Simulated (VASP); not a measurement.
A run of VASP 6.6.1 is set up as follows.

Contents of INCAR:

```
SYSTEM = BaSc2
PREC     = Accurate       ! precision mode
ENCUT    = 500            ! plane-wave cutoff, eV
EDIFF    = 1E-6           ! SCF threshold, eV
ISMEAR   = 0              ! smearing method
SIGMA    = 0.1            ! smearing width, eV
LREAL    = .False.        ! projectors in reciprocal space
LASPH    = .True.         ! aspherical terms in the spheres
NELM     = 120            ! most SCF steps
ALGO     = Normal         ! electronic algorithm
ISIF     = 2              ! what is computed and relaxed
LWAVE    = .False.        ! write WAVECAR
LCHARG   = .False.        ! write CHGCAR
GGA      = PE             ! functional
NBANDS   = 41             ! bands
GGA_COMPAT= .False.
```

File KPOINTS:

```
Automatic mesh
0
Gamma
  4 4 4
  0 0 0
```

File POSCAR:

```
BaSc2
1.0
    0.0000000000      4.7595914633      4.7595914633
    4.7595914633      0.0000000000      4.7595914633
    4.7595914633      4.7595914633      0.0000000000
Ba Sc
2 4
Direct
    0.5000000000      0.5000000000      0.5000000000
    0.7500000000      0.7500000000      0.7500000000
    0.1250000000      0.1250000000      0.1250000000
    0.6250000000      0.1250000000      0.1250000000
    0.1250000000      0.1250000000      0.6250000000
    0.1250000000      0.6250000000      0.1250000000
```

Potentials or basis: VASP PAW PBE potentials, release 64 (Ba_sv, Sc_sv).

Run with:

```console
$ cat potpaw_PBE.64/Ba_sv/POTCAR potpaw_PBE.64/Sc_sv/POTCAR > POTCAR
$ mpirun -np 1 vasp_std > vasp.out
```

Predict the pressure.

0.1 GPa.

Predict the band gap on the k mesh.

zero (bands 32 and 33 overlap by 0.13 eV).

Caveat: spin-orbit coupling is left out, which moves the levels of the heavy elements.

Timing: the PBE single point behind this (6 atoms in its input) took 1.7 min of wall time on one MPI rank of Intel Xeon 8481C. The host was shared with other jobs, which can slow a run.
